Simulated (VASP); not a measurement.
# VN2 (I4/mcm) in VASP: a series of runs, part 2 of 2

VASP 6.6.1.

**4. Single point, PBEsol**

This run uses another cell than the first one, of 7.43 Å³/atom, 1.064 times its volume.

Input file INCAR:

```
ALGO = Normal ; EDIFF = 1E-6
ENCUT = 520 ; GGA = PS
ISIF = 2 ; ISMEAR = 0
LASPH = True ; LCHARG = True
LELF = True ; LREAL = False
LVHAR = True ; LWAVE = False
NBANDS = 32 ; NELM = 80
PREC = Accurate ; SIGMA = 0.1
```

Input file KPOINTS:

```
k-points
0
Gamma
  12 12 12
```

Input file POSCAR:

```
VN2
1.0
   -2.1303226045      2.1303226045      2.4552814625
    2.1303226045     -2.1303226045      2.4552814625
    2.1303226045      2.1303226045     -2.4552814625
V N
2 4
Direct
    0.2500000000      0.2500000000      0.0000000000
    0.7500000000      0.7500000000      0.0000000000
    0.1142608421      0.6142608421      0.7285216842
    0.6142608421      0.8857391579      0.5000000000
    0.8857391579      0.3857391579      0.2714783158
    0.3857391579      0.1142608421      0.5000000000
```

Potentials or basis: VASP PAW PBE potentials, release 64 (V_sv, N).

Launch:

```console
$ cat potpaw_PBE.64/V_sv/POTCAR potpaw_PBE.64/N/POTCAR > POTCAR
$ mpirun -np 1 vasp_std > vasp.out
```

OUTCAR:

```text
EDIFF = 1E-6
   ENCUT = 520
   GGA = PS
   ISIF = 2
   ISMEAR = 0
   LASPH = True
   LREAL = False
   NELM = 80
   PREC = Accurate

 ion  position               nearest neighbor table
   1  0.250  0.250  0.000-   5 2.11   3 2.11   6 2.11   6 2.11   4 2.11   4 2.11   3 2.11   5 2.11
                             2 2.46   2 2.46
   2  0.750  0.750  0.000-   5 2.11   3 2.11   4 2.11   4 2.11   6 2.11   6 2.11   5 2.11   3 2.11
                             1 2.46   1 2.46
   3  0.114  0.614  0.729-   5 1.38   1 2.11   2 2.11   2 2.11   1 2.11
   4  0.614  0.886  0.500-   6 1.38   2 2.11   1 2.11   2 2.11   1 2.11
   5  0.886  0.386  0.271-   3 1.38   2 2.11   1 2.11   2 2.11   1 2.11
   6  0.386  0.114  0.500-   4 1.38   1 2.11   2 2.11   1 2.11   2 2.11

  LATTYP: Found a body centered tetragonal cell.
 ALAT       =     4.2606452090
 C/A-ratio  =     1.1525397408

  Lattice vectors:

 A1 = (  -2.1303226045,   2.1303226045,   2.4552814625)
 A2 = (   2.1303226045,  -2.1303226045,   2.4552814625)
 A3 = (   2.1303226045,   2.1303226045,  -2.4552814625)

Analysis of symmetry for initial positions (statically):
=====================================================================
 Subroutine PRICEL returns:
 Original cell was already a primitive cell.

 Routine SETGRP: Setting up the symmetry group for a
 body centered tetragonal supercell.

 Subroutine GETGRP returns: Found 16 space group operations
 (whereof  8 operations were pure point group operations)
 out of a pool of 16 trial point group operations.

The static configuration has the point symmetry C_4h.
 The point group associated with its full space group is D_4h.

Analysis of symmetry for dynamics (positions and initial velocities):
=====================================================================
 Subroutine PRICEL returns:
 Original cell was already a primitive cell.

 Routine SETGRP: Setting up the symmetry group for a
 body centered tetragonal supercell.

[... 135 lines left out ...]
  Fermi-wavevector in a.u.,A,eV,Ry     =   1.654411  3.126384 37.240180  2.737076
  Thomas-Fermi vector in A             =   2.742683
   LORBIT       =      0    0 simple, 1 ext, 2 COOP (PROOUT), +10 PAW based schemes
   GGA     = PS    functional components
   LHFCALC =     F    Hartree Fock is set to
   AEXX    =    0.0000 exact exchange contribution
   IVDW    =     0    specifies the selected vdW correction
   LEPSILON=     F    determine dielectric tensor
   LRPA    =     F    only Hartree local field effects (RPA)
 non-spin polarized calculation
 Gauss-broadening in eV      SIGMA  =   0.10
  energy-cutoff  :      520.00
  volume of cell :       44.57
 maximum number of plane-waves:      1217
 NGX is ok and might be reduce to    30
   NGX = 15   NGY = 15   NGZ = 15

 number of electron      45.9999998 magnetization

 Free energy of the ion-electron system (eV)
  ---------------------------------------------------
  ext. energy  EPLUGINS =         0.00000000
  ---------------------------------------------------
  free energy    TOTEN  =       -56.98823059 eV

  energy without entropy =      -56.97605431  energy(sigma->0) =      -56.98214245

 E-fermi :  11.9110     XC(G=0): -14.0786

 val. band max:       11.9046126727   @ k =  -0.3333   0.4167   0.3333
 cond. band min:      11.9174374798   @ k =  -0.4167   0.4167   0.0833
 fundamental gap:      0.0128248071
 Fermi energy:        11.9110283087

 k-point     1 :       0.0000    0.0000    0.0000
  band No.  band energies     occupation
      1     -53.4639      2.00000
      2     -53.2704      2.00000
      3     -27.7340      2.00000
      4     -27.4285      2.00000
      5     -27.4285      2.00000
      6     -27.4216      2.00000
[... 829 lines left out ...]
     31      15.0425      0.00000
     32      15.7651      0.00000

 [... further k-points ...]

------------------------ aborting loop because EDIFF is reached ----------------------------------------

  FORCE on cell =-STRESS in cart. coord.  units (eV):
  Direction    XX          YY          ZZ          XY          YZ          ZX
  --------------------------------------------------------------------------------------
  -------------------------------------------------------------------------------------
  Total        0.2749156      0.2749156      0.1454618      0.0000000     -0.0000000      0.0000000
  in kB        9.8822994      9.8822994      5.2288666      0.0000000     -0.0000000      0.0000000
  external PRESSURE =       8.3311551 kB  Pullay stress =       0.0000000 kB

 VOLUME and BASIS-vectors are now :
 -----------------------------------------------------------------------------
  energy-cutoff  :      520.00
  volume of cell :       44.57
      direct lattice vectors                 reciprocal lattice vectors
    -2.130322604  2.130322604  2.455281462     0.000000000  0.234706236  0.203642640
     2.130322604 -2.130322604  2.455281462     0.234706236  0.000000000  0.203642640
     2.130322604  2.130322604 -2.455281462     0.234706236  0.234706236  0.000000000

 POSITION                                       TOTAL-FORCE (eV/Angst)
 -----------------------------------------------------------------------------------
      0.00000      0.00000      1.22764        -0.000000      0.000000     -0.000000
      0.00000      0.00000      3.68292        -0.000000      0.000000     -0.000000
      2.61715      0.48682      0.00000         0.060429      0.060429      0.000000
      1.64350      0.48682      2.45528        -0.060429      0.060429     -0.000000
     -0.48682      1.64350      2.45528        -0.060429     -0.060429     -0.000000
      0.48682      1.64350      0.00000         0.060429     -0.060429      0.000000
 -----------------------------------------------------------------------------------
    total drift:                                0.000000     -0.000000      0.000000

  FREE ENERGIE OF THE ION-ELECTRON SYSTEM (eV)
  ---------------------------------------------------
  free  energy   TOTEN  =       -56.9882305937 eV

  energy  without entropy=      -56.9760543088  energy(sigma->0) =      -56.98214245
```

OSZICAR:

```text
N       E                     dE             d eps       ncg     rms          rms(c)
DAV:   1     0.573329576720E+03    0.57333E+03   -0.26220E+04 10464   0.164E+03
DAV:   2    -0.261351072133E+02   -0.59946E+03   -0.55804E+03 11568   0.517E+02
DAV:   3    -0.678429155225E+02   -0.41708E+02   -0.40653E+02 11720   0.143E+02
DAV:   4    -0.687509877505E+02   -0.90807E+00   -0.90368E+00 13176   0.198E+01
DAV:   5    -0.687658144035E+02   -0.14827E-01   -0.14821E-01 12016   0.235E+00    0.452E+01
DAV:   6    -0.632112780577E+02    0.55545E+01   -0.74912E+01 12488   0.763E+01    0.242E+01
DAV:   7    -0.579774136773E+02    0.52339E+01   -0.32807E+01 11392   0.619E+01    0.187E+01
DAV:   8    -0.569787199628E+02    0.99869E+00   -0.34913E+00 10832   0.182E+01    0.277E+00
DAV:   9    -0.569943527325E+02   -0.15633E-01   -0.19534E-01 12896   0.289E+00    0.943E-01
DAV:  10    -0.569888434126E+02    0.55093E-02   -0.13948E-02 10648   0.122E+00    0.328E-01
DAV:  11    -0.569882987417E+02    0.54467E-03   -0.17329E-03 13184   0.354E-01    0.137E-01
DAV:  12    -0.569882511596E+02    0.47582E-04   -0.41274E-04 10984   0.182E-01    0.497E-02
DAV:  13    -0.569882435974E+02    0.75622E-05   -0.14107E-04 10720   0.137E-01    0.445E-02
DAV:  14    -0.569882307024E+02    0.12895E-04   -0.24869E-05 10840   0.595E-02    0.540E-03
DAV:  15    -0.569882305937E+02    0.10867E-06   -0.12225E-06  7448   0.873E-03
   1 F= -.56988231E+02 E0= -.56982142E+02  d E =-.121763E-01
```

stdout:

```text
POSCAR found type information on POSCAR V N
 POSCAR found :  2 types and       6 ions
 scaLAPACK will be used
 -----------------------------------------------------------------------------
|                                                                             |
|                                                                             |
|     You enforced a specific xc type in the INCAR file but a different       |
|     I HOPE YOU KNOW WHAT YOU ARE DOING!                                     |
|                                                                             |
 -----------------------------------------------------------------------------

 LDA part: xc-table for (Slater+PW92), standard interpolation
 POSCAR, INCAR and KPOINTS ok, starting setup
 FFT: planning ... GRIDC
 FFT: planning ... GRID_SOFT
 FFT: planning ... GRID
 WAVECAR not read
 entering main loop
```

Wall time 3 min (1 thread of Intel Xeon Platinum 8488C (Sapphire Rapids), shared host); peak memory 0.3 GiB.

Results:

```yaml
Free_energy: -56.9882 eV
Pressure: 0.8 GPa
Largest_force: 0.085 eV/Å
Band_gap_on_the_k_mesh: zero (band 23 reaches 12.11 eV, above the bottom of band 24 at 11.70 eV)
```

Forces in eV/Å, atoms in the order of the input:
```
V    0.000  0.000  0.000
V    0.000  0.000  0.000
N    0.060  0.060  0.000
N   -0.060  0.060  0.000
N   -0.060 -0.060  0.000
N    0.060 -0.060  0.000
```

Caveat: the PAW data sets were made with another functional, which shifts forces and pressure a little; the run has no spin polarisation.

**5. Single point, PBEsol (volume scaled by 1.03, then relaxed in part)**

Input file INCAR:

```
PREC = Accurate
ENCUT = 520
EDIFF = 1E-6
ISMEAR = 0
SIGMA = 0.1
LREAL = F
LASPH = T
NELM = 80
ALGO = Normal
ISIF = 2
LWAVE = F
LCHARG = T
GGA = PS
LELF = T
LVHAR = T
NBANDS = 32
```

Input file KPOINTS:

```
regular mesh
0
Gamma
  12 12 12
```

Input file POSCAR:

```
VN2
1.0
   -2.1497703870      2.1497703870      2.4833910320
    2.1497703870     -2.1497703870      2.4833910320
    2.1497703870      2.1497703870     -2.4833910320
V N
2 4
Direct
    0.2500000000      0.2500000000      0.0000000000
    0.7500000000      0.7500000000      0.0000000000
    0.1135126828      0.6135126828      0.7270253656
    0.6135126828      0.8864873172      0.5000000000
    0.8864873172      0.3864873172      0.2729746344
    0.3864873172      0.1135126828      0.5000000000
```

Launch:

```console
$ cat potpaw_PBE.64/V_sv/POTCAR potpaw_PBE.64/N/POTCAR > POTCAR
$ mpirun -np 1 vasp_std > vasp.out
```

Run time: 2.6 min. Hardware: 1 thread of Intel Xeon Platinum 8488C (Sapphire Rapids), shared host; peak memory 0.3 GiB.

It converged, with:

```
Free energy            : -56.9550 eV
Pressure               : -8.7 GPa
Largest force          : 0.086 eV/Å
Band gap on the k mesh : zero (band 23 reaches 11.62 eV, above the bottom of band 24 at 11.26 eV)
```

Forces on the atoms (eV/Å):
```
V    0.000  0.000  0.000
V    0.000  0.000  0.000
N    0.061  0.061  0.000
N   -0.061  0.061  0.000
N   -0.061 -0.061  0.000
N    0.061 -0.061  0.000
```

Stress tensor (GPa, compression positive):
```
-8.59  0.00  0.00
 0.00 -8.59  0.00
 0.00  0.00 -8.94
```

Levels at points of the mesh, in eV from the Fermi level:
| k point | band 19 | band 20 | band 21 | band 22 | band 23 | band 24 | band 25 | band 26 | band 27 | band 28 |
| --- | --- | --- | --- | --- | --- | --- | --- | --- | --- | --- |
| (0.00, 0.00, 0.00) | -3.26 | -2.96 | -2.65 | -2.59 | -2.59 | 0.77 | 0.92 | 0.92 | 1.30 | 1.98 |
| (0.50, 0.00, 0.00) | -3.39 | -3.39 | -3.15 | -3.15 | 0.17 | 0.17 | 0.74 | 0.74 | 1.03 | 1.03 |
| (0.50, 0.50, 0.00) | -4.91 | -4.68 | -2.78 | -2.65 | -1.32 | 0.01 | 0.81 | 1.12 | 1.87 | 2.17 |
| (0.50, 0.50, 0.50) | -4.72 | -2.08 | -2.08 | -0.23 | -0.22 | -0.17 | -0.06 | 0.03 | 1.86 | 1.86 |

Caveat: the cell differs from its parent crystal (volume scaled by 1.03, then relaxed in part); the PAW data sets were made with another functional, which shifts forces and pressure a little; the run has no spin polarisation.

**6. Summary**

| cell | gap on the mesh (eV) | pressure (GPa) | largest force (eV/Å) |
| --- | --- | --- | --- |
| a = 3.806 Å, angles 113.4, 113.4, 101.9°, 6 atoms | none | 25.5 | 0.08 |
| a = 3.847 Å, angles 113.4, 113.4, 101.8°, 6 atoms | none | 12.2 | 0.08 |
| a = 3.887 Å, angles 113.5, 113.5, 101.6°, 6 atoms | none | 0.8 | 0.09 |
| a = 3.926 Å, angles 113.6, 113.6, 101.5°, 6 atoms | none | -8.7 | 0.09 |

Alike in all rows: task single point; level PBEsol; potentials or basis VASP PAW PBE potentials, release 64 (V_sv, N); no spin polarisation; k mesh 12 × 12 × 12; cutoff (eV) 520; smearing gaussian 0.1 eV.

Caveats: the PAW data sets were made with another functional, which shifts forces and pressure a little; the run has no spin polarisation.

Absolute energies hang on the potentials; compare differences alone.
